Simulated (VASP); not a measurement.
# Pd4Pt (P-6m2) in VASP: single point with PBE

Aim: the single point of Pd4Pt with PBE.

Everything below comes from runs of VASP 6.6.1. Logs are shortened: lines on timing, memory, paths and dates and some standing lists are left out, and cuts for length are marked.

## Step 1: The cell of the first run

The structure is hexagonal, space group P-6m2 (No. 187). The conventional cell has a = 4.371 Å, b = 4.371 Å, c = 5.317 Å, α = 90.00°, β = 90.00°, γ = 120.00°. Within 3.5 Å of Pd (site symmetry 3m) lie 8 Pd at 2.62 to 2.86 Å and 3 Pt at 2.86 Å. Within 3.5 Å of Pd (site symmetry -6m2) lie 2 Pt at 2.66 Å and 6 Pd at 2.84 Å. Within 3.3 Å of Pd (site symmetry -6m2) lie 3 Pt at 2.52 Å and 6 Pd at 2.86 Å. Pt (site symmetry -6m2) has 11 Pd at 2.52 to 2.86 Å within 3.3 Å.

The cell was generated, and may not be a known phase.

## Step 2: Single point, PBE

INCAR reads:

```
  ALGO = Fast
  EDIFF = 1E-6
  ENCUT = 520
  GGA = PE
  ISIF = 2
  ISMEAR = 0
  LASPH = True
  LCHARG = False
  LREAL = False
  LWAVE = False
  NBANDS = 33
  NELM = 80
  PREC = Accurate
  SIGMA = 0.1
```

KPOINTS reads:

```
k-points
0
Gamma
  12 12 6
```

POSCAR reads:

```
Pd4Pt
1.0
    4.3710500181      0.0000000000      0.0000000000
   -2.1855250090      3.7854403569      0.0000000000
    0.0000000000      0.0000000000      5.3171397887
Pd Pt
4 1
Direct
    0.0000000000      0.0000000000      0.7464418233
    0.0000000000      0.0000000000      0.2535581767
    0.3333333333      0.6666666667      0.5000000000
    0.6666666667      0.3333333333      0.0000000000
    0.3333333333      0.6666666667      0.0000000000
```

Potentials or basis: VASP PAW PBE potentials, release 64 (Pd, Pt).

Launch:

```
> cat potpaw_PBE.64/Pd/POTCAR potpaw_PBE.64/Pt/POTCAR > POTCAR
> mpirun -np 1 vasp_std > vasp.out
```

OUTCAR:

```text
EDIFF = 1E-6
   ENCUT = 520
   GGA = PE
   ISIF = 2
   ISMEAR = 0
   LASPH = True
   LREAL = False
   NELM = 80
   PREC = Accurate

 ion  position               nearest neighbor table
   1  0.000  0.000  0.746-   2 2.62   2 2.70   3 2.84   3 2.84   3 2.84   5 2.86   4 2.86   4 2.86
                             5 2.86   4 2.86   5 2.86
   2  0.000  0.000  0.254-   1 2.62   1 2.70   3 2.84   3 2.84   3 2.84   4 2.86   5 2.86   4 2.86
                             5 2.86   4 2.86   5 2.86
   3  0.333  0.667  0.500-   5 2.66   5 2.66   1 2.84   2 2.84   1 2.84   2 2.84   1 2.84   2 2.84

   4  0.667  0.333  0.000-   5 2.52   5 2.52   5 2.52   1 2.86   2 2.86   1 2.86   2 2.86   1 2.86
                             2 2.86
   5  0.333  0.667  0.000-   4 2.52   4 2.52   4 2.52   3 2.66   3 2.66   1 2.86   2 2.86   2 2.86
                             1 2.86   2 2.86   1 2.86

  LATTYP: Found a hexagonal cell.
 ALAT       =     4.3710500181
 C/A-ratio  =     1.2164445080

  Lattice vectors:

 A1 = (   4.3710500181,   0.0000000000,   0.0000000000)
 A2 = (  -2.1855250090,   3.7854403569,   0.0000000000)
 A3 = (   0.0000000000,   0.0000000000,   5.3171397887)

Analysis of symmetry for initial positions (statically):
=====================================================================
 Subroutine PRICEL returns:
 Original cell was already a primitive cell.

 Routine SETGRP: Setting up the symmetry group for a
 hexagonal supercell.

 Subroutine GETGRP returns: Found 12 space group operations
 (whereof 12 operations were pure point group operations)
 out of a pool of 24 trial point group operations.

The static configuration has the point symmetry D_3h.

Analysis of symmetry for dynamics (positions and initial velocities):
=====================================================================
 Subroutine PRICEL returns:
 Original cell was already a primitive cell.

 Routine SETGRP: Setting up the symmetry group for a
 hexagonal supercell.

 Subroutine GETGRP returns: Found 12 space group operations
 (whereof 12 operations were pure point group operations)
 out of a pool of 24 trial point group operations.

The dynamic configuration has the point symmetry D_3h.

 Subroutine INISYM returns: Found 12 space group operations
 (whereof 12 operations are pure point group operations),
 and found     1 'primitive' translations

----------------------------------------------------------------------------------------

                                     Primitive cell

  volume of cell :      87.9793

  direct lattice vectors                    reciprocal lattice vectors
     4.371050018  0.000000000  0.000000000     0.228777981  0.132085029  0.000000000
    -2.185525009  3.785440357  0.000000000     0.000000000  0.264170058  0.000000000
     0.000000000  0.000000000  5.317139789     0.000000000  0.000000000  0.188071038

  length of vectors
     4.371050018  4.371050018  5.317139789     0.264170058  0.264170058  0.188071038

  position of ions in fractional coordinates (direct lattice)
     0.000000000  0.000000000  0.746441823
     0.000000000  0.000000000  0.253558177
     0.333333333  0.666666667  0.500000000
     0.666666667  0.333333333  0.000000000
     0.333333333  0.666666667  0.000000000

  ion indices of the primitive-cell ions
   primitive index   ion index
                 1           1
                 2           2
                 3           3
                 4           4
                 5           5

----------------------------------------------------------------------------------------

 KPOINTS: k-points

Automatic generation of k-mesh.
 Grid dimensions read from file:
 generate k-points for:   12   12    6

 Generating k-lattice:

  Cartesian coordinates                     Fractional coordinates (reciprocal lattice)
     0.019064832  0.011007086  0.000000000     0.083333333  0.000000000  0.000000000
     0.000000000  0.022014172  0.000000000     0.000000000  0.083333333  0.000000000
     0.000000000  0.000000000  0.031345173     0.000000000  0.000000000  0.166666667

  Length of vectors
     0.022014172  0.022014172  0.031345173

  Shift w.r.t. Gamma in fractional coordinates (k-lattice)
     0.000000000  0.000000000  0.000000000

 Subroutine IBZKPT returns following result:
 ===========================================

 Found     76 irreducible k-points:

 Following reciprocal coordinates:
            Coordinates               Weight
  0.000000  0.000000  0.000000      1.000000
  0.083333  0.000000  0.000000      6.000000
  0.166667  0.000000  0.000000      6.000000
  0.250000  0.000000  0.000000      6.000000
  0.333333 -0.000000  0.000000      6.000000
  0.416667  0.000000  0.000000      6.000000
[... 16 lines left out ...]
  0.250000  0.000000  0.166667     12.000000
  0.333333 -0.000000  0.166667     12.000000
 [... further k-points ...]
   k-points           NKPTS =     76   k-points in BZ     NKDIM =     76   number of bands    NBANDS=     33
   number of dos      NEDOS =    301   number of ions     NIONS =      5
   total plane-waves  NPLWV =  51840
   dimension x,y,z NGX =    36 NGY =   36 NGZ =   40
   dimension x,y,z NGXF=    72 NGYF=   72 NGZF=   80
   ions per type =               4   1
   NGX,Y,Z   is equivalent  to a cutoff of  13.69, 13.69, 12.51 a.u.
   NGXF,Y,Z  is equivalent  to a cutoff of  27.38, 27.38, 25.01 a.u.
 SYSTEM =  unknown system
   PREC   = accura    normal or accurate (medium, high low for compatibility)
   ISTART =      0    job   : 0-new  1-cont  2-samecut
   ICHARG =      2    charge: 1-file 2-atom 10-const
   ISPIN  =      1    spin polarized calculation?
   LNONCOLLINEAR =      F non collinear calculations
   LSORBIT =      F    spin-orbit coupling
   LASPH  =      T    aspherical Exc in radial PAW
   ENCUT  =  520.0 eV  38.22 Ry    6.18 a.u.   8.13  8.13  9.89*2*pi/ulx,y,z
   NELM   =     80;   NELMIN=  2; NELMDL= -5     # of ELM steps
   EDIFF  = 0.1E-05   stopping-criterion for ELM
   LREAL  =      F    real-space projection
   EDIFFG = 0.1E-04   stopping-criterion for IOM
   NSW    =      0    number of steps for IOM
   IBRION =     -1    ionic relax: 0-MD 1-quasi-New 2-CG
   NFREE  =      0    steps in history (QN), initial steepest desc. (CG)
   ISIF   =      2    stress and relaxation
   ISYM   =      2    0-nonsym 1-usesym 2-fastsym
   POTIM  = 0.5000    time-step for ionic-motion
   TEBEG  =    0.0;   TEEND  =   0.0 temperature during run
   PSTRESS=    0.0 pullay stress
   NELECT =      50.0000    total number of electrons
   NUPDOWN=      -1.0000    fix difference up-down
   EMIN   =  10.00;   EMAX   =-10.00  energy-range for DOS
   EFERMI =   0.00;   METHOD = LEGACY
   ISMEAR =     0;   SIGMA  =   0.10  broadening in eV -4-tet -1-fermi 0-gaus
   EFERMI_NEDOS =   21; number of points for ismear=-14 and -15
   IALGO  =     68    algorithm
   IMIX   =      4    mixing-type and parameters
     AMIX     =   0.40;   BMIX     =  1.00
     AMIX_MAG =   1.60;   BMIX_MAG =  1.00
  volume/ion in A,a.u.               =      17.60       118.74
  Fermi-wavevector in a.u.,A,eV,Ry     =   1.356037  2.562538 25.018873  1.838835
  Thomas-Fermi vector in A             =   2.483074
   LORBIT       =      0    0 simple, 1 ext, 2 COOP (PROOUT), +10 PAW based schemes
   GGA     = PE    functional components
   LHFCALC =     F    Hartree Fock is set to
   AEXX    =    0.0000 exact exchange contribution
   IVDW    =     0    specifies the selected vdW correction
   LEPSILON=     F    determine dielectric tensor
   LRPA    =     F    only Hartree local field effects (RPA)
 non-spin polarized calculation
 RMM-DIIS sequential band-by-band and
 Gauss-broadening in eV      SIGMA  =   0.10
  energy-cutoff  :      520.00
  volume of cell :       87.98
 maximum number of plane-waves:      2408
 NGX is ok and might be reduce to    36

 number of electron      50.0000008 magnetization

 Free energy of the ion-electron system (eV)
  ---------------------------------------------------
  ext. energy  EPLUGINS =         0.00000000
  ---------------------------------------------------
  free energy    TOTEN  =       -25.55865685 eV

  energy without entropy =      -25.48897661  energy(sigma->0) =      -25.52381673

 E-fermi :   7.5342     XC(G=0): -12.0235

 val. band max:        7.5324320309   @ k =   0.2500   0.2500   0.1667
 cond. band min:       7.5349727420   @ k =   0.1667   0.1667   0.5000
 fundamental gap:      0.0025407111
 Fermi energy:         7.5342177762

 k-point     1 :       0.0000    0.0000    0.0000
  band No.  band energies     occupation
      1       0.4282      2.00000
      2       2.4763      2.00000
      3       2.9304      2.00000
      4       2.9304      2.00000
      5       2.9853      2.00000
      6       2.9853      2.00000
[... 25 lines left out ...]
     32      16.3846      0.00000
     33      16.3887      0.00000

 k-point     2 :       0.0833    0.0000    0.0000
  band No.  band energies     occupation
      1       0.5082      2.00000
      2       2.4884      2.00000
      3       2.8872      2.00000
      4       2.9515      2.00000
      5       2.9612      2.00000
      6       2.9776      2.00000
[... 25 lines left out ...]
     32      16.4606      0.00000
     33      17.0113      0.00000

 k-point     3 :       0.1667    0.0000    0.0000
  band No.  band energies     occupation
      1       0.7400      2.00000
      2       2.5148      2.00000
      3       2.6988      2.00000
      4       2.9589      2.00000
      5       3.0117      2.00000
      6       3.0349      2.00000
[... 25 lines left out ...]
     32      16.8866      0.00000
     33      17.3943      0.00000

 k-point     4 :       0.2500    0.0000    0.0000
  band No.  band energies     occupation
      1       1.0952      2.00000
      2       2.4439      2.00000
      3       2.6302      2.00000
      4       2.9392      2.00000
      5       3.0947      2.00000
      6       3.1009      2.00000
[... 673 lines left out ...]
     32      15.8598      0.00000
     33      17.2058      0.00000

 k-point    23 :       0.2500    0.0000    0.1667
  band No.  band energies     occupation
      1       1.2104      2.00000
      2       2.5038      2.00000
      3       2.8021      2.00000
      4       2.9702      2.00000
      5       3.1680      2.00000
      6       3.1783      2.00000
[... 25 lines left out ...]
     32      15.5077      0.00000
     33      17.1244      0.00000

 k-point    24 :       0.3333   -0.0000    0.1667
  band No.  band energies     occupation
      1       1.6239      2.00000
      2       2.3609      2.00000
      3       2.8509      2.00000
      4       2.9530      2.00000
      5       3.1668      2.00000
      6       3.2775      2.00000
[... 25 lines left out ...]
     32      15.4440      0.00000
     33      16.8793      0.00000

 [... further k-points ...]

------------------------ aborting loop because EDIFF is reached ----------------------------------------

  FORCE on cell =-STRESS in cart. coord.  units (eV):
  Direction    XX          YY          ZZ          XY          YZ          ZX
  --------------------------------------------------------------------------------------
  -------------------------------------------------------------------------------------
  Total       -0.1744076     -0.1744076     -0.1762539     -0.0000000      0.0000000     -0.0000000
  in kB       -3.1761122     -3.1761122     -3.2097347     -0.0000000      0.0000000     -0.0000000
  external PRESSURE =      -3.1873197 kB  Pullay stress =       0.0000000 kB

 VOLUME and BASIS-vectors are now :
 -----------------------------------------------------------------------------
  energy-cutoff  :      520.00
  volume of cell :       87.98
      direct lattice vectors                 reciprocal lattice vectors
     4.371050018  0.000000000  0.000000000     0.228777981  0.132085029  0.000000000
    -2.185525009  3.785440357  0.000000000     0.000000000  0.264170058  0.000000000
     0.000000000  0.000000000  5.317139789     0.000000000  0.000000000  0.188071038

 POSITION                                       TOTAL-FORCE (eV/Angst)
 -----------------------------------------------------------------------------------
      0.00000      0.00000      3.96894         0.000000     -0.000000     -0.001430
      0.00000      0.00000      1.34820         0.000000      0.000000      0.001430
     -0.00000      2.52363      2.65857         0.000000      0.000000      0.000000
      2.18553      1.26181      0.00000        -0.000000      0.000000      0.000000
     -0.00000      2.52363      0.00000         0.000000      0.000000      0.000000
 -----------------------------------------------------------------------------------
    total drift:                                0.000001     -0.000001      0.000000

  FREE ENERGIE OF THE ION-ELECTRON SYSTEM (eV)
  ---------------------------------------------------
  free  energy   TOTEN  =       -25.5586568458 eV

  energy  without entropy=      -25.4889766117  energy(sigma->0) =      -25.52381673
```

It took 4.5 min on 1 thread of AMD EPYC 7R43 (Zen 3), shared host; peak memory 0.31 GiB.

What came out:

```
Free energy            : -25.5587 eV
Pressure               : -0.3 GPa
Band gap on the k mesh : zero (bands 25 and 26 overlap by 0.47 eV)
```

Caveat: spin-orbit coupling is left out, which moves the levels of the heavy elements.
